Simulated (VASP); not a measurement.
Re, 2 atoms in the cell. The structure is hexagonal, space group P6_3/mmc (No. 194). The conventional cell has a = 2.689 Å, b = 2.689 Å, c = 4.345 Å, α = 90.00°, β = 90.00°, γ = 120.00°. Within 3.5 Å of Re (site symmetry -6m2) lie 12 Re at 2.67 to 2.69 Å. 

```yaml
Program: VASP 6.6.1
Task: relaxation of shape and atoms at fixed volume
Functional: PBE
Potentials_or_basis: VASP PAW PBE potentials, release 64 (Re)
Cutoff: 600 eV
k_mesh: 18 × 18 × 10
Occupations: gaussian, width 0.1 eV
Spin: no spin polarisation
Dipole_correction: no
Further_INCAR_settings: ALGO = Normal; EDIFF = 1e-07; IBRION = 2; EDIFFG = -0.01; NSW = 50; ISIF = 4
```

Potentials or basis: VASP PAW PBE potentials, release 64 (Re).

Launch:

```console
$ cat potpaw_PBE.64/Re/POTCAR > POTCAR
$ mpirun -np 1 vasp_std > vasp.out
```

Hardware: 1 thread of Intel(R) Xeon(R) 6975P-C (Granite Rapids), on a shared host.

How long does it take, and how much memory?

Run time: 30 s on 1 thread of Intel(R) Xeon(R) 6975P-C (Granite Rapids) (shared host), peak memory 0.22 GiB. Counts: scf iterations 13, k points 222, ion steps 1.
